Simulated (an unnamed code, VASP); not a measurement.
**One calculation of BAs, two programs**

Contents of POSCAR:

```
BAs
1.0
    0.0000000000      2.3885000000      2.3885000000
    2.3885000000      0.0000000000      2.3885000000
    2.3885000000      2.3885000000      0.0000000000
B As
1 1
Direct
    0.0000000000      0.0000000000      0.0000000000
    0.2709336404      0.2290663596      0.2709336404
```

The input INCAR.step1:

```
SYSTEM = BAs
PREC = Accurate
ENCUT = 550
ISMEAR = 0
SIGMA = 0.01
LREAL = .False.
LASPH = .True.
NELM = 120
NBANDS = 11
GGA = PE
ALGO = Normal
EDIFF = 1E-5
LWAVE = .True.
LCHARG = .False.
GGA_COMPAT = .False.
```

INCAR.step2

```
SYSTEM = BAs
PREC = Accurate
ENCUT = 550
EDIFF = 1E-6
ISMEAR = 0
SIGMA = 0.01
LREAL = .False.
LASPH = .True.
NELM = 120
ALGO = Normal
ISIF = 2
LWAVE = .False.
LCHARG = .True.
METAGGA = R2SCAN
LMIXTAU = .True.
LELF = .True.
LVHAR = .True.
NBANDS = 11
ISTART = 1
GGA_COMPAT = .False.
```

KPOINTS

```
Automatic mesh
0
Gamma
  6 6 6
  0 0 0
```

Input for the unnamed code:

```yaml
crystal:
  lattice:
    - [0.0, 2.3885, 2.3885]
    - [2.3885, 0.0, 2.3885]
    - [2.3885, 2.3885, 0.0]
  atoms:
    - { symbol: B, position: [0.0, 0.0, 0.0] }
    - { symbol: As, position: [0.2709336403600586, 0.22906635963994137, 0.2709336403600586] }
kpoints:
  mp_grid:
    grid: [6, 6, 6]
hamiltonian:
  xc: r2scan
scf:
  occupations:
    method: fixed
output:
  forces: true
```

Alike in both runs: task single point; functional r2SCAN; k mesh 6 × 6 × 6; no spin polarisation.

```csv
,VASP,unnamed code
version,VASP 6.6.1,unnamed code
potentials or method,"VASP PAW PBE potentials, release 64 (B, As)","plane waves, PAW"
plane-wave cutoff (eV),550,500
occupations,"gaussian, width 0.01 eV",fixed
valence electrons in the cell,8,18
```

```csv
,VASP,unnamed code,unnamed code less VASP
rms of the force components (eV/Å),0.988,0.978,-0.0102
```

VASP's potentials were made for PBE, not for r2SCAN. Atom by atom the forces differ by 0.010 eV/Å (rms over components). VASP's potentials hold 8 valence electrons a cell and the unnamed code's 18, so a difference there can come from the potentials and not from the codes.
